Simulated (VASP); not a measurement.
A run of VASP 6.6.1:

File INCAR:

```
PREC = Accurate
ENCUT = 520
EDIFF = 1E-7
ISMEAR = 0
SIGMA = 0.01
LREAL = F
LASPH = T
NELM = 100
ALGO = Normal
ISIF = 2
LWAVE = F
LCHARG = T
GGA = PE
LELF = T
LVHAR = T
NBANDS = 11
```

KPOINTS

```
regular mesh
0
Gamma
  6 6 6
```

File POSCAR:

```
BP
1.0
   -0.0529273656      2.2834377734      2.2834377734
    2.2834377734     -0.0529273656      2.2834377734
    2.2834377734      2.2834377734     -0.0529273656
B P
1 1
Direct
   -0.0007681700     -0.0007681700     -0.0007681700
    0.2507681700      0.2507681700      0.2507681700
```

Potentials or basis: VASP PAW PBE potentials, release 64 (B, P).

Command:

```sh
$ cat potpaw_PBE.64/B/POTCAR potpaw_PBE.64/P/POTCAR > POTCAR
$ mpirun -np 1 vasp_std > vasp.out
```

Hardware: 1 thread of Intel Xeon 8259CL, on a shared host.

Task: Estimate the wall time of this run.

Result: Wall time 12 s on 1 thread of Intel Xeon 8259CL, with other jobs on the host, peak memory 0.13 GiB. Counts: scf iterations 13, k points 32.
